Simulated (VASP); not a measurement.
# BiTe (Fm-3m) in VASP: settings compared, part 3 of 3

VASP 6.6.1.

## (4) Single point, r2SCAN

Input file POSCAR:

```
BiTe
1.0
    0.0000000000      3.2350000000      3.2350000000
    3.2350000000      0.0000000000      3.2350000000
    3.2350000000      3.2350000000      0.0000000000
Bi Te
1 1
Direct
    0.0000000000      0.0000000000      0.0000000000
    0.5000000000      0.5000000000      0.5000000000
```

Input file INCAR.step1:

```
SYSTEM = BiTe
ALGO = Normal ; EDIFF = 1E-5
ENCUT = 550 ; GGA = PE
GGA_COMPAT = .False. ; ISMEAR = 0
LASPH = .True. ; LCHARG = .False.
LREAL = .False. ; LWAVE = .True.
NBANDS = 18 ; NELM = 120
PREC = Accurate ; SIGMA = 0.05
```

Input file INCAR.step2:

```
SYSTEM = BiTe
ALGO = Normal ; EDIFF = 1E-6
ENCUT = 550 ; GGA_COMPAT = .False.
ISIF = 2 ; ISMEAR = 0
ISTART = 1 ; LASPH = .True.
LCHARG = .False. ; LMIXTAU = .True.
LREAL = .False. ; LWAVE = .False.
METAGGA = R2SCAN ; NBANDS = 18
NELM = 120 ; PREC = Accurate
SIGMA = 0.05
```

Input file KPOINTS:

```
k-points
0
Gamma
  8 8 8
  0 0 0
```

Potentials or basis: VASP PAW PBE potentials, release 64 (Bi_d, Te).

The run is started by

```
> cat potpaw_PBE.64/Bi_d/POTCAR potpaw_PBE.64/Te/POTCAR > POTCAR
> cp INCAR.step1 INCAR
> mpirun -np 1 vasp_std > vasp.out
> cp INCAR.step2 INCAR
> mpirun -np 1 vasp_std > vasp.out
```

OUTCAR:

```text
SYSTEM = BiTe
   EDIFF = 1E-6
   ENCUT = 550
   ISIF = 2
   ISMEAR = 0
   ISTART = 1
   LASPH = .True.
   LREAL = .False.
   METAGGA = R2SCAN
   NELM = 120
   PREC = Accurate

 ion  position               nearest neighbor table
   1  0.000  0.000  0.000-   2 3.23   2 3.23   2 3.23   2 3.23   2 3.23   2 3.23
   2  0.500  0.500  0.500-   1 3.23   1 3.23   1 3.23   1 3.23   1 3.23   1 3.23

  LATTYP: Found a face centered cubic cell.
 ALAT       =     6.4700000000

  Lattice vectors:

 A1 = (   0.0000000000,   3.2350000000,   3.2350000000)
 A2 = (   3.2350000000,   0.0000000000,   3.2350000000)
 A3 = (   3.2350000000,   3.2350000000,   0.0000000000)

Analysis of symmetry for initial positions (statically):
=====================================================================
 Subroutine PRICEL returns:
 Original cell was already a primitive cell.

 Routine SETGRP: Setting up the symmetry group for a
 face centered cubic supercell.

 Subroutine GETGRP returns: Found 48 space group operations
 (whereof 48 operations were pure point group operations)
 out of a pool of 48 trial point group operations.

The static configuration has the point symmetry O_h .

Analysis of symmetry for dynamics (positions and initial velocities):
=====================================================================
 Subroutine PRICEL returns:
 Original cell was already a primitive cell.

 Routine SETGRP: Setting up the symmetry group for a
 face centered cubic supercell.

 Subroutine GETGRP returns: Found 48 space group operations
 (whereof 48 operations were pure point group operations)
 out of a pool of 48 trial point group operations.

The dynamic configuration has the point symmetry O_h .

 Subroutine INISYM returns: Found 48 space group operations
 (whereof 48 operations are pure point group operations),
 and found     1 'primitive' translations

----------------------------------------------------------------------------------------

                                     Primitive cell

  volume of cell :      67.7100

  direct lattice vectors                    reciprocal lattice vectors
     0.000000000  3.235000000  3.235000000    -0.154559505  0.154559505  0.154559505
     3.235000000  0.000000000  3.235000000     0.154559505 -0.154559505  0.154559505
     3.235000000  3.235000000  0.000000000     0.154559505  0.154559505 -0.154559505

  length of vectors
     4.574980874  4.574980874  4.574980874     0.267704916  0.267704916  0.267704916

  position of ions in fractional coordinates (direct lattice)
     0.000000000  0.000000000  0.000000000
     0.500000000  0.500000000  0.500000000

  ion indices of the primitive-cell ions
   primitive index   ion index
                 1           1
                 2           2

----------------------------------------------------------------------------------------

 KPOINTS: k-points

Automatic generation of k-mesh.
 Grid dimensions read from file:
 generate k-points for:    8    8    8

 Generating k-lattice:

  Cartesian coordinates                     Fractional coordinates (reciprocal lattice)
    -0.019319938  0.019319938  0.019319938     0.125000000  0.000000000  0.000000000
     0.019319938 -0.019319938  0.019319938     0.000000000  0.125000000  0.000000000
     0.019319938  0.019319938 -0.019319938     0.000000000  0.000000000  0.125000000

  Length of vectors
     0.033463115  0.033463115  0.033463115

  Shift w.r.t. Gamma in fractional coordinates (k-lattice)
     0.000000000  0.000000000  0.000000000

 Subroutine IBZKPT returns following result:
 ===========================================

 Found     29 irreducible k-points:

 Following reciprocal coordinates:
            Coordinates               Weight
  0.000000  0.000000  0.000000      1.000000
  0.125000  0.000000  0.000000      8.000000
  0.250000  0.000000  0.000000      8.000000
  0.375000  0.000000  0.000000      8.000000
  0.500000  0.000000  0.000000      4.000000
  0.125000  0.125000  0.000000      6.000000
[... 16 lines left out ...]
  0.500000  0.250000  0.125000     48.000000
 -0.375000  0.250000  0.125000     24.000000
 [... further k-points ...]
   k-points           NKPTS =     29   k-points in BZ     NKDIM =     29   number of bands    NBANDS=     18
   number of dos      NEDOS =    301   number of ions     NIONS =      2
   total plane-waves  NPLWV =  46656
   dimension x,y,z NGX =    36 NGY =   36 NGZ =   36
   dimension x,y,z NGXF=    72 NGYF=   72 NGZF=   72
   ions per type =               1   1
   NGX,Y,Z   is equivalent  to a cutoff of  13.08, 13.08, 13.08 a.u.
   NGXF,Y,Z  is equivalent  to a cutoff of  26.16, 26.16, 26.16 a.u.
 SYSTEM =  BiTe
   PREC   = accura    normal or accurate (medium, high low for compatibility)
   ISTART =      1    job   : 0-new  1-cont  2-samecut
   ICHARG =      0    charge: 1-file 2-atom 10-const
   ISPIN  =      1    spin polarized calculation?
   LNONCOLLINEAR =      F non collinear calculations
   LSORBIT =      F    spin-orbit coupling
   LASPH  =      T    aspherical Exc in radial PAW
   ENCUT  =  550.0 eV  40.42 Ry    6.36 a.u.   8.75  8.75  8.75*2*pi/ulx,y,z
   NELM   =    120;   NELMIN=  2; NELMDL=  0     # of ELM steps
   EDIFF  = 0.1E-05   stopping-criterion for ELM
   LREAL  =      F    real-space projection
   EDIFFG = 0.1E-04   stopping-criterion for IOM
   NSW    =      0    number of steps for IOM
   IBRION =     -1    ionic relax: 0-MD 1-quasi-New 2-CG
   NFREE  =      0    steps in history (QN), initial steepest desc. (CG)
   ISIF   =      2    stress and relaxation
   ISYM   =      2    0-nonsym 1-usesym 2-fastsym
   POTIM  = 0.5000    time-step for ionic-motion
   TEBEG  =    0.0;   TEEND  =   0.0 temperature during run
   PSTRESS=    0.0 pullay stress
   NELECT =      21.0000    total number of electrons
   NUPDOWN=      -1.0000    fix difference up-down
   EMIN   =  10.00;   EMAX   =-10.00  energy-range for DOS
   EFERMI =   0.00;   METHOD = LEGACY
   ISMEAR =     0;   SIGMA  =   0.05  broadening in eV -4-tet -1-fermi 0-gaus
   EFERMI_NEDOS =   21; number of points for ismear=-14 and -15
   IALGO  =     38    algorithm
   IMIX   =      4    mixing-type and parameters
     AMIX     =   0.40;   BMIX     =  1.00
     AMIX_MAG =   1.60;   BMIX_MAG =  1.00
  volume/ion in A,a.u.               =      33.86       228.46
  Fermi-wavevector in a.u.,A,eV,Ry     =   1.108146  2.094092 16.707785  1.227988
  Thomas-Fermi vector in A             =   2.244669
   LORBIT       =      0    0 simple, 1 ext, 2 COOP (PROOUT), +10 PAW based schemes
   METAGGA = R2SCAN    functional components
   LHFCALC =     F    Hartree Fock is set to
   AEXX    =    0.0000 exact exchange contribution
   IVDW    =     0    specifies the selected vdW correction
   LEPSILON=     F    determine dielectric tensor
   LRPA    =     F    only Hartree local field effects (RPA)
 non-spin polarized calculation
 Gauss-broadening in eV      SIGMA  =   0.05
  energy-cutoff  :      550.00
  volume of cell :       67.71
 maximum number of plane-waves:      2012
   NGX = 17   NGY = 17   NGZ = 17

 number of electron      21.0000001 magnetization

 Free energy of the ion-electron system (eV)
  ---------------------------------------------------
  ext. energy  EPLUGINS =         0.00000000
  ---------------------------------------------------
  free energy    TOTEN  =       -84.03915565 eV

  energy without entropy =      -84.03653661  energy(sigma->0) =      -84.03784613

 E-fermi :   6.6026     XC(G=0): -10.0017

 val. band max:        6.5854222621   @ k =   0.5000   0.2500   0.1250
 cond. band min:       6.6501282154   @ k =  -0.2500   0.2500   0.0000
 fundamental gap:      0.0647059533
 Fermi energy:         6.6025561767

 k-point     1 :       0.0000    0.0000    0.0000
  band No.  band energies     occupation
      1     -17.2993      2.00000
      2     -17.2993      2.00000
      3     -17.2938      2.00000
      4     -17.2938      2.00000
      5     -17.2938      2.00000
      6      -7.5610      2.00000
[... 10 lines left out ...]
     17      13.3573      0.00000
     18      13.5591      0.00000
[... 463 lines left out ...]
 k-point    24 :      -0.3750    0.2500    0.1250
  band No.  band energies     occupation
      1     -17.3077      2.00000
      2     -17.3018      2.00000
      3     -17.2905      2.00000
      4     -17.2885      2.00000
      5     -17.2853      2.00000
      6      -5.3168      2.00000
[... 10 lines left out ...]
     17      16.1624      0.00000
     18      18.1577      0.00000

 [... further k-points ...]

------------------------ aborting loop because EDIFF is reached ----------------------------------------

  FORCE on cell =-STRESS in cart. coord.  units (eV):
  Direction    XX          YY          ZZ          XY          YZ          ZX
  --------------------------------------------------------------------------------------
  -------------------------------------------------------------------------------------
  Total       -0.0791125     -0.0791125     -0.0791125      0.0000000     -0.0000000     -0.0000000
  in kB       -1.8719867     -1.8719867     -1.8719867      0.0000000     -0.0000000     -0.0000000
  external PRESSURE =      -1.8719867 kB  Pullay stress =       0.0000000 kB

 VOLUME and BASIS-vectors are now :
 -----------------------------------------------------------------------------
  energy-cutoff  :      550.00
  volume of cell :       67.71
      direct lattice vectors                 reciprocal lattice vectors
     0.000000000  3.235000000  3.235000000    -0.154559505  0.154559505  0.154559505
     3.235000000  0.000000000  3.235000000     0.154559505 -0.154559505  0.154559505
     3.235000000  3.235000000  0.000000000     0.154559505  0.154559505 -0.154559505

 POSITION                                       TOTAL-FORCE (eV/Angst)
 -----------------------------------------------------------------------------------
      0.00000      0.00000      0.00000         0.000000      0.000000      0.000000
      3.23500      3.23500      3.23500         0.000000      0.000000     -0.000000
 -----------------------------------------------------------------------------------
    total drift:                               -0.000000      0.000000      0.000000

  FREE ENERGIE OF THE ION-ELECTRON SYSTEM (eV)
  ---------------------------------------------------
  free  energy   TOTEN  =       -84.0391556501 eV

  energy  without entropy=      -84.0365366149  energy(sigma->0) =      -84.03784613
```

It took 2.1 min on 1 thread of Intel Xeon 8481C, shared host; peak memory 0.23 GiB.

Results:

```
Free energy            : -84.0392 eV
Pressure               : -0.2 GPa
Band gap on the k mesh : zero (an odd number of electrons rules out a gap without spin polarisation)
```

Levels at points of the mesh, in eV from the Fermi level:
| k point | band 8 | band 9 | band 10 | band 11 | band 12 | band 13 |
| --- | --- | --- | --- | --- | --- | --- |
| (0.00, 0.00, 0.00) | -2.81 | -2.81 | -2.81 | 2.24 | 2.24 | 2.24 |
| (0.50, 0.00, 0.00) | -2.13 | -2.13 | -1.65 | -0.70 | -0.70 | -0.70 |
| (0.50, 0.50, 0.00) | -5.98 | -4.31 | -4.31 | 2.50 | 3.76 | 3.76 |

Caveat: the PAW data sets were made with another functional, which shifts forces and pressure a little; spin-orbit coupling is left out, which moves the levels of the heavy elements; an odd number of electrons without spin polarisation forces a metal; a magnetic or distorted state may lie lower.

The gap in the log of VASP goes by the Fermi energy; the results here count the filled bands.